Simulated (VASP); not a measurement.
Runs of VASP 6.6.1 on Se. The structure is that of space group P6/mmm (No. 191), or close to it. The cells are those of the table. This isn't the form of Se at room conditions, which is trigonal, of chains.

```tsv
task	cell	k mesh	cutoff (eV)	gap on the mesh (eV)	pressure (GPa)
single point	a = 4.833, b = 4.833, c = 3.225 Å, angles 90.0, 90.0, 120.0°, 3 atoms	9 × 9 × 11	520	none	-7.5
relaxation of cell and atoms	relaxed from a = 4.976, b = 4.976, c = 3.051 Å, angles 90.0, 90.0, 120.0°, 3 atoms	7 × 7 × 10	600	none	0.0
single point	a = 4.715, b = 4.715, c = 3.146 Å, angles 90.0, 90.0, 120.0°, 3 atoms	9 × 9 × 11	520	none	-3.0
single point	a = 4.654, b = 4.654, c = 3.105 Å, angles 90.0, 90.0, 120.0°, 3 atoms	9 × 9 × 11	520	none	(b)
single point	a = 4.775, b = 4.775, c = 3.186 Å, angles 90.0, 90.0, 120.0°, 3 atoms	9 × 9 × 11	520	none	(a)
single point	a = 4.591, b = 4.591, c = 3.063 Å, angles 90.0, 90.0, 120.0°, 3 atoms	9 × 9 × 11	520	none	4.0
single point	a = 4.654, b = 4.654, c = 3.105 Å, angles 90.0, 90.0, 120.0°, 3 atoms	10 × 10 × 13	520	none	0.2
single point	a = 4.654, b = 4.654, c = 3.105 Å, angles 90.0, 90.0, 120.0°, 3 atoms	7 × 7 × 10	520	none	0.2
```

Alike in all rows: level LDA; potentials or basis VASP PAW LDA potentials, release 64 (Se); no spin polarisation; smearing fermi-dirac 0.1 eV.

Fill in the values left out.

(a) -5.5; (b) 0.1.

Caveats: the cell stands under tension (at least some runs); the cell stands under pressure (at least some runs).

A k mesh can miss the band edges, and the runs leave out spin-orbit coupling on Se.

A gap of «none» marks levels without a gap at the run's occupations.

Wall time of the runs with 3 atoms in the input: LDA single point (7 runs), 24 to 43 s each; LDA cell relaxation, 2.8 min. They ran on one MPI rank of AMD EPYC 9R45 (Zen 5). Launch command: `mpirun -np 1 vasp_std > vasp.out`. Each time covers all that its run computed. The hosts were shared, so the times are rough.
